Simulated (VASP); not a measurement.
**BN: relaxation of the atoms with PBE**

Crystal: BN.

```
B N
1.0
     0.00000    1.83016    1.80117
     1.83016    0.00000    1.80117
     1.83016    1.83016    0.00000
B N
1 1
Direct
  0.00000 0.00000 0.00000
  0.25000 0.25000 0.25000
```

This cell differs from its parent crystal: strained cell.

- Program: VASP 6.6.1
- Task: relaxation of the atoms
- Functional: PBE
- Potentials or basis: VASP PAW PBE potentials, release 64 (B, N)
- Cutoff: 520 eV
- k mesh: 10 × 10 × 10
- Occupations: gaussian, width 0.02 eV
- Spin: no spin polarisation
- Dipole correction: no
- Further INCAR settings: ALGO = Normal; EDIFF = 1e-07; IBRION = 2; EDIFFG = -0.002; NSW = 60

```yaml
Pressure_after_relaxing: -4.7 GPa
Band_gap_on_the_k_mesh: 4.16 eV (least direct gap 8.54 eV)
```

Stress tensor (GPa, compression positive):
```
-7.80  0.00  0.00
 0.00 -7.80  0.00
 0.00  0.00  1.62
```

Final structure:
```yaml
crystal:
  lattice:
    - [0.00000, 1.83016, 1.80117]
    - [1.83016, 0.00000, 1.80117]
    - [1.83016, 1.83016, 0.00000]
  atoms:
    - { symbol: B, position: [0.00000, 0.00000, 0.00000] }
    - { symbol: N, position: [0.25000, 0.25000, 0.25000] }
```

Levels at points of the mesh, in eV from the valence-band top:
| k point | band 1 | band 2 | band 3 | band 4 | band 5 | band 6 | band 7 | band 8 |
| --- | --- | --- | --- | --- | --- | --- | --- | --- |
| (0.00, 0.00, 0.00) | -20.09 | -0.15 | -0.15 | 0.00 | 8.54 | 8.66 | 8.66 | 9.90 |
| (0.50, 0.00, 0.00) | -15.97 | -10.60 | -2.12 | -1.88 | 9.68 | 10.40 | 10.65 | 14.94 |
| (0.50, 0.50, 0.00) | -14.52 | -8.72 | -5.04 | -5.04 | 4.16 | 8.76 | 17.51 | 17.51 |
| (0.50, 0.00, 0.50) | -14.70 | -8.95 | -4.83 | -4.83 | 4.43 | 9.13 | 17.35 | 17.58 |

Run time: 10 s on 1 thread of Intel(R) Xeon(R) Processor (Emerald Rapids), with other jobs on the host, peak memory 0.12 GiB.

Caveat: the cell differs from its parent crystal (strained cell). A k mesh can miss the band edges.
